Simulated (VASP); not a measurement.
GaN, 2 atoms in the cell. The cell holds a slab with vacuum, 2 atoms: a = 3.275 Å, b = 3.275 Å, c = 28.000 Å, α = 90.00°, β = 90.00°, γ = 120.00°. 

- Program: VASP 6.6.1
- Task: single point
- Functional: PBE
- Dispersion: D3(BJ)
- Potentials or basis: VASP PAW PBE potentials, release 64 (Ga_d, N)
- Cutoff: 520 eV
- k mesh: 12 × 12 × 1
- Occupations: gaussian, width 0.02 eV
- Spin: no spin polarisation
- Dipole correction: yes
- Further INCAR settings: ALGO = Normal; EDIFF = 1e-06; NBANDS = 16; NELMDL = -8

Potentials or basis: VASP PAW PBE potentials, release 64 (Ga_d, N).

Launch:

```sh
$ cat potpaw_PBE.64/Ga_d/POTCAR potpaw_PBE.64/N/POTCAR > POTCAR
$ mpirun -np 1 vasp_std > vasp.out
```

Hardware: 1 thread of Intel Xeon 8481C, with other jobs on the host.

Question: Estimate the wall time of this run.

Answer: Wall time 2.5 min on 1 thread of Intel Xeon 8481C, with other jobs on the host, peak memory 0.36 GiB. Counts: scf iterations 27, k points 19.
